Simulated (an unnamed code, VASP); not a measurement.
## Zr3W in VASP and in the unnamed code

```
CELL_PARAMETERS angstrom
1.63444 -2.52275 0.00000
1.63444 2.52275 0.00000
0.00000 0.00000 10.07635
ATOMIC_POSITIONS crystal
Zr 0.50000 0.50000 0.77555
Zr 0.00000 0.00000 0.50000
Zr 0.50000 0.50000 0.22445
W 0.00000 0.00000 0.00000
```

Change from the starting cell: species swapped into the Nb3Au type (Cmmm, No. 65).

Alike in both runs: functional PBE; k mesh 7 × 7 × 2; occupations gaussian, width 0.2 eV; no spin polarisation.

The unnamed code relaxed the structure, and its values are those at the end. VASP's run is a single point on that final structure, the one shown.

```csv
,VASP,unnamed code
version,VASP 6.6.1,unnamed code
potentials or method,"VASP PAW PBE potentials, release 64 (Zr_sv, W_sv)","scalar-relativistic, plane waves, PAW"
plane-wave cutoff (eV),500,420
valence electrons in the cell,50,50
```

|  | VASP | unnamed code | unnamed code less VASP |
| --- | --- | --- | --- |
| gap on the k mesh at the Fermi level (eV) | none | none | - |
| pressure (GPa) | 0.5 | 0.4 | -0.11 |
| rms of the force components (eV/Å) | 0.004 | 0.002 | -0.0023 |

A gap of «none» marks a metal or a gap that the smearing closes. With one functional, cell and mesh, what is left measures potentials, basis and numerics.

Neither program's run includes spin-orbit coupling.

Cost of the runs:

- unnamed code: 65 s of wall time on 1 thread of an Intel Xeon at 2.5 GHz (Skylake/Cascade Lake), started by `dft run input.yaml --threads 1 --pin off --max-ram 2560MiB --backend cpu --events-out ev --progress --plain --runs-dir out`.

Each time is that of a single run on a shared host, so it is rough. The unnamed code's time covers its whole relaxation, of 7 steps. The unnamed code was a development build.
